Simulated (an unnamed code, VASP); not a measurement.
**Te2Mo: VASP beside the unnamed code**

```xyz
6
Lattice="6.3616 0.0000 0.0000 0.0000 3.4804 0.0000 -0.0857 0.0000 36.1759" Properties=species:S:1:pos:R:3 pbc="T T T"
Te    2.6844    2.6103   19.5604
Te    3.5915    0.8701   16.6155
Te    5.8104    0.8701   20.1329
Te    0.4655    2.6103   16.0430
Mo    1.1110    0.8701   17.9963
Mo    5.1649    2.6103   18.1796
```

Alike in both runs: task relaxation of cell and atoms; functional PBE exchange alone; k mesh 4 × 8 × 1; occupations fermi-dirac, width 0.05 eV; no spin polarisation.

|  | VASP | unnamed code |
| --- | --- | --- |
| version | VASP 6.6.1 | unnamed code |
| potentials or method | VASP PAW PBE potentials, release 64 (Te, Mo_sv) | unnamed-code PAW |
| plane-wave cutoff (eV) | 600 | 420 |
| valence electrons in the cell | 52 | 92 |

```csv
,VASP,unnamed code,unnamed code less VASP
"gap on the k mesh at the Fermi level, each at its own relaxed structure (eV)",0.08,0.08,+0.004
relaxed volume (Å³/atom),153.82,152.10,-1.725
relaxed length of the cell vector where the two differ most in proportion (Å),36.824,36.403,-0.4209
```

VASP's potentials were made for PBE, not for PBE exchange alone. VASP's potentials hold 52 valence electrons a cell and the unnamed code's 92, so a difference there can come from the potentials and not from the codes.

Neither program's run includes spin-orbit coupling. Noted on VASP's run: the volume moved by over 15 %. Noted on the unnamed code's run: the plane-wave basis is chosen anew once the cell has moved, so the energies of steps on either side of that aren't comparable.

Cost of the runs:

- unnamed code: 116 s of wall time on 2 threads of an Arm Neoverse V2, started by `dft run input.yaml --threads 2 --pin off --max-ram 5120MiB --backend cpu --events-out ev --progress --plain --runs-dir out`.

Each run was timed once on a host shared with other jobs, which can slow it. The unnamed code's time covers its whole relaxation, of 7 steps. The unnamed code was a development build. These times show the scale of the cost.
